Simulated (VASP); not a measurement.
# CaB6 (Fm-3m) in VASP: notebook, part 2 of 2

VASP 6.6.1.

**3. Relaxation of cell and atoms, PBE**

This run uses another cell than the first one, of 10.53 Å³/atom.

INCAR reads:

```
SYSTEM = CaB6
PREC = Accurate
ENCUT = 500
EDIFF = 1E-7
ISMEAR = 0
SIGMA = 0.2
LREAL = .FALSE.
LASPH = .TRUE.
NELM = 120
ALGO = Normal
ISIF = 3
LWAVE = .FALSE.
LCHARG = .FALSE.
GGA = PE
IBRION = 2
NSW = 36
EDIFFG = -0.08
GGA_COMPAT = .FALSE.
NELMIN = 4
```

KPOINTS reads:

```
regular mesh
0
G
  4 4 4
  0 0 0
```

POSCAR reads:

```
CaB6
1.0
    0.0000000000      3.3279587300      3.3279587300
    3.3279587300      0.0000000000      3.3279587300
    3.3279587300      3.3279587300      0.0000000000
Ca B
1 6
Direct
    0.0000000000      0.0000000000      0.0000000000
    0.5000000000      0.5000000000      0.0000000000
    0.5000000000      0.0000000000      0.5000000000
    0.0000000000      0.0000000000      0.5000000000
    0.0000000000      0.5000000000      0.0000000000
    0.0000000000      0.5000000000      0.5000000000
    0.5000000000      0.0000000000      0.0000000000
```

Potentials or basis: VASP PAW PBE potentials, release 64 (Ca_sv, B).

Launch:

```
cat potpaw_PBE.64/Ca_sv/POTCAR potpaw_PBE.64/B/POTCAR > POTCAR
mpirun -np 1 vasp_std > vasp.out
```

OUTCAR:

```text
SYSTEM = CaB6
   PREC = Accurate
   ENCUT = 500
   EDIFF = 1E-7
   ISMEAR = 0
   LREAL = .FALSE.
   LASPH = .TRUE.
   NELM = 120
   ISIF = 3
   GGA = PE
   IBRION = 2
   NSW = 36
   EDIFFG = -0.08
   NELMIN = 4

 ion  position               nearest neighbor table
   1  0.000  0.000  0.000-   4 2.35   5 2.35   7 2.35   3 2.35   4 2.35   6 2.35   2 2.35   5 2.35
                             6 2.35   2 2.35   3 2.35   7 2.35
   2  0.500  0.500  0.000-   1 2.35   1 2.35
   3  0.500  0.000  0.500-   1 2.35   1 2.35
   4  0.000  0.000  0.500-   1 2.35   1 2.35
   5  0.000  0.500  0.000-   1 2.35   1 2.35
   6  0.000  0.500  0.500-   1 2.35   1 2.35
   7  0.500  0.000  0.000-   1 2.35   1 2.35

  LATTYP: Found a face centered cubic cell.
 ALAT       =     6.6559174600

  Lattice vectors:

 A1 = (   0.0000000000,   3.3279587300,   3.3279587300)
 A2 = (   3.3279587300,   0.0000000000,   3.3279587300)
 A3 = (   3.3279587300,   3.3279587300,   0.0000000000)

Analysis of symmetry for initial positions (statically):
[... 224 lines left out ...]
 Fermi energy:         4.4668002356

 k-point     1 :       0.0000    0.0000    0.0000
  band No.  band energies     occupation
      1     -32.2017      2.00000
      2     -13.9499      2.00000
      3     -13.9499      2.00000
      4     -13.9499      2.00000
      5      -7.1293      2.00000
      6      -1.1721      2.00000
[... 145 lines left out ...]
      5      -4.0049      2.00000
      6      -4.0049      2.00000
[... 10 lines left out ...]
     17       8.2025      0.00000
     18       8.2025      0.00000

------------------------ aborting loop because EDIFF is reached ----------------------------------------

  FORCE on cell =-STRESS in cart. coord.  units (eV):
  Direction    XX          YY          ZZ          XY          YZ          ZX
  --------------------------------------------------------------------------------------
  -------------------------------------------------------------------------------------
  Total        0.1100756      0.1100756      0.1100756      0.0000000      0.0000000      0.0000000
  in kB        2.5757763      2.5757763      2.5757763      0.0000000      0.0000000      0.0000000
  external PRESSURE =       2.5757763 kB  Pullay stress =       0.0000000 kB

 VOLUME and BASIS-vectors are now :
 -----------------------------------------------------------------------------
  energy-cutoff  :      500.00
  volume of cell :       68.47
      direct lattice vectors                 reciprocal lattice vectors
     0.000000000  3.247041294  3.247041294    -0.153986339  0.153986339  0.153986339
     3.247041294 -0.000000000  3.247041294     0.153986339 -0.153986339  0.153986339
     3.247041294  3.247041294  0.000000000     0.153986339  0.153986339 -0.153986339

 POSITION                                       TOTAL-FORCE (eV/Angst)
 -----------------------------------------------------------------------------------
      3.24704      3.24704      0.00000         0.000000      0.000000     -0.000000
      4.87056      4.87056      3.24704         0.000000      0.000000     -0.000000
      4.87056      3.24704      4.87056         0.000000     -0.000000     -0.000000
      4.87056      1.62352      3.24704         0.000000      0.000000     -0.000000
      4.87056      3.24704      1.62352         0.000000      0.000000     -0.000000
      3.24704      4.87056      4.87056        -0.000000      0.000000      0.000000
      3.24704      1.62352      4.87056         0.000000     -0.000000     -0.000000
 -----------------------------------------------------------------------------------
    total drift:                                0.000000      0.000000      0.000000

  FREE ENERGIE OF THE ION-ELECTRON SYSTEM (eV)
  ---------------------------------------------------
  free  energy   TOTEN  =       -29.1987815382 eV

  energy  without entropy=      -29.1486125534  energy(sigma->0) =      -29.17369705

 reached required accuracy - stopping structural energy minimisation
```

CONTCAR:

```text
CaB6
   1.00000000000000
     0.0000000000000000    3.2470412940737599    3.2470412940737599
     3.2470412940737599   -0.0000000000000000    3.2470412940737599
     3.2470412940737599    3.2470412940737599    0.0000000000000000
  Ca              B
     1     6
Direct
     0.0000000000000000    0.0000000000000000    1.0000000000000000
     0.5000000000000000    0.5000000000000000    1.0000000000000000
     0.5000000000000000    1.0000000000000000    0.5000000000000000
     0.0000000000000000    1.0000000000000000    0.5000000000000000
     0.0000000000000000    0.5000000000000000    1.0000000000000000
     1.0000000000000000    0.5000000000000000    0.5000000000000000
     0.5000000000000000    1.0000000000000000    0.0000000000000000

  0.00000000E+00  0.00000000E+00  0.00000000E+00
  0.00000000E+00  0.00000000E+00  0.00000000E+00
  0.00000000E+00  0.00000000E+00  0.00000000E+00
  0.00000000E+00  0.00000000E+00  0.00000000E+00
  0.00000000E+00  0.00000000E+00  0.00000000E+00
  0.00000000E+00  0.00000000E+00  0.00000000E+00
  0.00000000E+00  0.00000000E+00  0.00000000E+00
```

Run time: 27 s. Hardware: 1 thread of Intel Xeon 8259CL, shared host; peak memory 0.21 GiB.

What came out:

- Free energy: -29.1988 eV
- Relaxed volume: 9.78 Å³/atom
- Relaxed cell: a = 4.592 Å, b = 4.592 Å, c = 4.592 Å, α = 60.00°, β = 60.00°, γ = 60.00°
- Space group after relaxing (to 0.1 Å): Fm-3m (No. 225)
- Energy gained by relaxing: 18.5 meV/atom
- Ionic steps: 2
- Pressure after relaxing: 0.3 GPa
- Band gap on the k mesh: zero (bands 14 and 15 overlap by 3.24 eV)

The path:
```
step  energy change (eV)  largest force (eV/Å)  pressure (GPa)  volume (Å³)
   1              0.0000                0.0000           -7.67        73.72
   2             -0.1294                0.0000            0.26        68.47
```

Final structure:
```cif
data_structure
_symmetry_space_group_name_H-M 'P 1'
_symmetry_Int_Tables_number 1
_cell_length_a 4.5920
_cell_length_b 4.5920
_cell_length_c 4.5920
_cell_angle_alpha 60.000
_cell_angle_beta 60.000
_cell_angle_gamma 60.000
_cell_volume 68.47
loop_
_atom_site_label
_atom_site_type_symbol
_atom_site_fract_x
_atom_site_fract_y
_atom_site_fract_z
_atom_site_occupancy
Ca1 Ca 0.00000 0.00000 0.00000 1
B1 B 0.50000 0.50000 0.00000 1
B2 B 0.50000 0.00000 0.50000 1
B3 B 0.00000 0.00000 0.50000 1
B4 B 0.00000 0.50000 0.00000 1
B5 B 0.00000 0.50000 0.50000 1
B6 B 0.50000 0.00000 0.00000 1
```

Levels at points of the mesh, in eV from the Fermi level:
```csv
k point,band 11,band 12,band 13,band 14,band 15,band 16,band 17,band 18
"(0.00, 0.00, 0.00)",-2.34,-2.34,-0.99,-0.99,-0.99,-0.53,-0.53,5.76
"(0.50, 0.00, 0.00)",-2.97,-2.97,-0.47,-0.47,1.81,1.81,3.17,3.76
"(0.50, 0.50, 0.00)",-1.30,-1.30,0.88,2.25,2.25,2.41,2.64,3.08
```

Caveat: the k points lie up to 0.42 Å⁻¹ apart in the final cell, too coarse for converged energies and pressures of a metal.
